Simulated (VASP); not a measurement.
# BP (F-43m) in VASP: a series of runs, part 2 of 2

VASP 6.6.1. Earlier steps stand in the parts before.

## 3. Relaxation of cell and atoms, LDA

Input file INCAR:

```
SYSTEM = BP
PREC     = Accurate       ! precision mode
ENCUT    = 500            ! plane-wave cutoff, eV
EDIFF    = 1E-7           ! SCF threshold, eV
ISMEAR   = 0              ! smearing method
SIGMA    = 0.01           ! smearing width, eV
LREAL    = .FALSE.        ! projectors in reciprocal space
LASPH    = .TRUE.         ! aspherical terms in the spheres
NELM     = 120            ! most SCF steps
ALGO     = Normal         ! electronic algorithm
ISIF     = 3              ! what is computed and relaxed
LWAVE    = .FALSE.        ! write WAVECAR
LCHARG   = .FALSE.        ! write CHGCAR
GGA      = CA             ! functional
IBRION   = 2              ! ionic algorithm
NSW      = 80             ! ionic steps
EDIFFG   = -0.001         ! ionic threshold
GGA_COMPAT= .FALSE.      
NELMIN   = 4
```

Input file KPOINTS:

```
regular mesh
0
G
  10 10 10
  0 0 0
```

Input file POSCAR:

```
BP
1.0
    0.0000000000      2.2453968537      2.2453968537
    2.2453968537      0.0000000000      2.2453968537
    2.2453968537      2.2453968537      0.0000000000
B P
1 1
Direct
    0.0000000000      0.0000000000      0.0000000000
    0.2500000000      0.2500000000      0.2500000000
```

Potentials or basis: VASP PAW LDA potentials, release 64 (B, P).

The run is started by

```bash
$ cat potpaw_LDA.64/B/POTCAR potpaw_LDA.64/P/POTCAR > POTCAR
$ mpirun -np 1 vasp_std > vasp.out
```

OUTCAR:

```text
SYSTEM = BP
   PREC = Accurate
   ENCUT = 500
   EDIFF = 1E-7
   ISMEAR = 0
   LREAL = .FALSE.
   LASPH = .TRUE.
   NELM = 120
   ISIF = 3
   GGA = CA
   IBRION = 2
   NSW = 80
   EDIFFG = -0.001
   NELMIN = 4

 ion  position               nearest neighbor table
   1  0.000  0.000  0.000-   2 1.94   2 1.94   2 1.94   2 1.94
   2  0.250  0.250  0.250-   1 1.94   1 1.94   1 1.94   1 1.94

  LATTYP: Found a face centered cubic cell.
 ALAT       =     4.4907937074

  Lattice vectors:

 A1 = (   0.0000000000,   2.2453968537,   2.2453968537)
 A2 = (   2.2453968537,   0.0000000000,   2.2453968537)
 A3 = (   2.2453968537,   2.2453968537,   0.0000000000)

Analysis of symmetry for initial positions (statically):
=====================================================================
 Subroutine PRICEL returns:
 Original cell was already a primitive cell.

 Routine SETGRP: Setting up the symmetry group for a
 face centered cubic supercell.

 Subroutine GETGRP returns: Found 24 space group operations
 (whereof 24 operations were pure point group operations)
 out of a pool of 48 trial point group operations.

The static configuration has the point symmetry T_d .

Analysis of symmetry for dynamics (positions and initial velocities):
=====================================================================
 Subroutine PRICEL returns:
 Original cell was already a primitive cell.

 Routine SETGRP: Setting up the symmetry group for a
 face centered cubic supercell.

 Subroutine GETGRP returns: Found 24 space group operations
 (whereof 24 operations were pure point group operations)
 out of a pool of 48 trial point group operations.

The dynamic configuration has the point symmetry T_d .

 Subroutine INISYM returns: Found 24 space group operations
 (whereof 24 operations are pure point group operations),
 and found     1 'primitive' translations
[... 120 lines left out ...]
   GGA     = CA    functional components
   LHFCALC =     F    Hartree Fock is set to
   AEXX    =    0.0000 exact exchange contribution
   IVDW    =     0    specifies the selected vdW correction
   LEPSILON=     F    determine dielectric tensor
   LRPA    =     F    only Hartree local field effects (RPA)
 conjugate gradient relaxation of ions
 non-spin polarized calculation
 Gauss-broadening in eV      SIGMA  =   0.01
  energy-cutoff  :      500.00
  volume of cell :       22.64
 maximum number of plane-waves:       589
   NGX = 11   NGY = 11   NGZ = 11

--------------------------------------- Ionic step        1  -------------------------------------------

 number of electron       8.0000001 magnetization

 Free energy of the ion-electron system (eV)
  ---------------------------------------------------
  ext. energy  EPLUGINS =         0.00000000
  ---------------------------------------------------
  free energy    TOTEN  =       -14.39907438 eV

  energy without entropy =      -14.39907438  energy(sigma->0) =      -14.39907438

------------------------ aborting loop because EDIFF is reached ----------------------------------------

  FORCE on cell =-STRESS in cart. coord.  units (eV):
  Direction    XX          YY          ZZ          XY          YZ          ZX
  --------------------------------------------------------------------------------------
  -------------------------------------------------------------------------------------
  Total       -0.0202493     -0.0202493     -0.0202493     -0.0000000     -0.0000000     -0.0000000
  in kB       -1.4328873     -1.4328873     -1.4328873     -0.0000000     -0.0000000     -0.0000000
  external PRESSURE =      -1.4328873 kB  Pullay stress =       0.0000000 kB
[... 59 lines left out ...]
--------------------------------------- Ionic step        3  -------------------------------------------

 number of electron       8.0000001 magnetization

 Free energy of the ion-electron system (eV)
  ---------------------------------------------------
  ext. energy  EPLUGINS =         0.00000000
  ---------------------------------------------------
  free energy    TOTEN  =       -14.39908244 eV

  energy without entropy =      -14.39908244  energy(sigma->0) =      -14.39908244

 E-fermi :   7.8535     XC(G=0): -11.2213

 val. band max:        7.7942193684   @ k =   0.0000   0.0000   0.0000
 cond. band min:       8.9442747629   @ k =   0.4000   0.4000   0.0000
 fundamental gap:      1.1500553945
 Fermi energy:         7.8534563954

 k-point     1 :       0.0000    0.0000    0.0000
  band No.  band energies     occupation
      1      -7.8824      2.00000
      2       7.7942      2.00000
      3       7.7942      2.00000
      4       7.7942      2.00000
      5      11.2242      0.00000
      6      11.2242      0.00000
      7      11.2242      0.00000
      8      15.6582      0.00000
[... 243 lines left out ...]
 k-point    24 :       0.4000    0.3000    0.0000
  band No.  band energies     occupation
      1      -4.8632      2.00000
      2       1.6377      2.00000
      3       3.6302      2.00000
      4       4.1871      2.00000
      5       9.5333      0.00000
      6      11.3294      0.00000
      7      17.4136      0.00000
      8      17.4394      0.00000

 [... further k-points ...]
[... 5 lines left out ...]
  --------------------------------------------------------------------------------------
  -------------------------------------------------------------------------------------
  Total        0.0005011      0.0005011      0.0005011      0.0000000      0.0000000      0.0000000
  in kB        0.0354900      0.0354900      0.0354900      0.0000000      0.0000000      0.0000000
  external PRESSURE =       0.0354900 kB  Pullay stress =       0.0000000 kB
[... 17 lines left out ...]
  FREE ENERGIE OF THE ION-ELECTRON SYSTEM (eV)
  ---------------------------------------------------
  free  energy   TOTEN  =       -14.3990824375 eV

  energy  without entropy=      -14.3990824375  energy(sigma->0) =      -14.39908244

 reached required accuracy - stopping structural energy minimisation
```

OSZICAR:

```text
N       E                     dE             d eps       ncg     rms          rms(c)
DAV:   1     0.807609485169E+01    0.80761E+01   -0.41179E+03   760   0.875E+02
DAV:   2    -0.150472684294E+02   -0.23123E+02   -0.22412E+02  1184   0.111E+02
DAV:   3    -0.152979757498E+02   -0.25071E+00   -0.25071E+00   864   0.150E+01
[... 18 lines left out ...]
       N       E                     dE             d eps       ncg     rms          rms(c)
DAV:   1    -0.143990865628E+02   -0.94590E-05   -0.12817E-04   840   0.904E-02    0.142E-02
DAV:   2    -0.143990833457E+02    0.32171E-05   -0.70146E-06   976   0.169E-02    0.768E-03
DAV:   3    -0.143990825031E+02    0.84257E-06   -0.17835E-06   856   0.773E-03    0.175E-03
DAV:   4    -0.143990824375E+02    0.65631E-07   -0.67768E-08   432   0.195E-03
   3 F= -.14399082E+02 E0= -.14399082E+02  d E =-.806082E-05
```

CONTCAR:

```text
BP
   1.00000000000000
    -0.0000000000000000    2.2447903519487546    2.2447903519487546
     2.2447903519487546   -0.0000000000000000    2.2447903519487546
     2.2447903519487546    2.2447903519487546   -0.0000000000000000
  B               P
     1     1
Direct
     0.0000000000000000    0.0000000000000000    0.0000000000000000
     0.2500000000000000    0.2500000000000000    0.2500000000000000

  0.00000000E+00  0.00000000E+00  0.00000000E+00
  0.00000000E+00  0.00000000E+00  0.00000000E+00
```

Run time: 11 s. Hardware: 1 thread of Intel Xeon 8481C, shared host; peak memory 0.12 GiB.

Results:

| Quantity | Value |
| --- | --- |
| Free energy | -14.3991 eV |
| Relaxed volume | 11.31 Å³/atom |
| Relaxed cell | a = 3.175 Å, b = 3.175 Å, c = 3.175 Å, α = 60.00°, β = 60.00°, γ = 60.00° |
| Space group after relaxing (to 0.1 Å) | F-43m (No. 216) |
| Energy gained by relaxing | 0.0 meV/atom |
| Ionic steps | 3 |
| Pressure after relaxing | 0.0 GPa |
| Band gap on the k mesh | 1.15 eV (least direct gap 3.43 eV) |

Final structure:
```
CELL_PARAMETERS angstrom
0.00000 2.24479 2.24479
2.24479 0.00000 2.24479
2.24479 2.24479 0.00000
ATOMIC_POSITIONS crystal
B 0.00000 0.00000 0.00000
P 0.25000 0.25000 0.25000
```

## 4. Single point, LDA

Input file INCAR:

```
PREC = Accurate
ENCUT = 500
EDIFF = 1E-6
ISMEAR = 0
SIGMA = 0.01
LREAL = F
LASPH = T
NELM = 120
ALGO = Normal
ISIF = 2
LWAVE = F
LCHARG = T
LELF = T
LVHAR = T
NBANDS = 11
GGA_COMPAT = F
```

Input file KPOINTS:

```
regular mesh
0
Gamma
  10 10 10
```

Input file POSCAR:

```
BP
1.0
    0.0000000000      2.2452319377      2.2452319377
    2.2452319377      0.0000000000      2.2452319377
    2.2452319377      2.2452319377      0.0000000000
B P
1 1
Direct
    0.0000000000      0.0000000000      0.0000000000
    0.2500000000      0.2500000000      0.2500000000
```

The run is started by

```bash
$ cat potpaw_LDA.64/B/POTCAR potpaw_LDA.64/P/POTCAR > POTCAR
$ mpirun -np 1 vasp_std > vasp.out
```

Wall time 7.9 s (1 thread of Intel Xeon 8481C, shared host); peak memory 0.13 GiB.

Results (log left out):

```yaml
Free_energy: -14.3991 eV
Pressure: -0.1 GPa
Band_gap_on_the_k_mesh: 1.15 eV (least direct gap 3.43 eV)
```

Levels at points of the mesh, in eV from the valence-band top:
| k point | band 1 | band 2 | band 3 | band 4 | band 5 | band 6 | band 7 | band 8 | band 9 |
| --- | --- | --- | --- | --- | --- | --- | --- | --- | --- |
| (0.00, 0.00, 0.00) | -15.67 | 0.00 | 0.00 | 0.00 | 3.43 | 3.43 | 3.43 | 7.85 | 11.48 |
| (0.50, 0.00, 0.00) | -12.22 | -9.24 | -1.79 | -1.79 | 3.97 | 4.70 | 4.70 | 10.03 | 14.78 |
| (0.50, 0.50, 0.00) | -10.68 | -8.65 | -4.22 | -4.22 | 1.24 | 1.53 | 12.30 | 12.30 | 15.36 |

A k mesh can miss the band edges.

## 5. Overview

```csv
task,cell,smearing,gap on the mesh (eV),pressure (GPa)
single point,"a = 3.175 Å, angles 60.0°, 2 atoms",gaussian 0.02 eV,1.15,-0.1
relaxation of cell and atoms,"relaxed from a = 3.175 Å, angles 60.0°, 2 atoms",gaussian 0.01 eV,1.15,0.0
single point,"a = 3.175 Å, angles 60.0°, 2 atoms",gaussian 0.01 eV,1.15,-0.1
```

Alike in all rows: level LDA; potentials or basis VASP PAW LDA potentials, release 64 (B, P); no spin polarisation; k mesh 10 × 10 × 10; cutoff (eV) 500.

Total energies depend on the potentials used, so only differences within one code and one set of settings carry meaning.
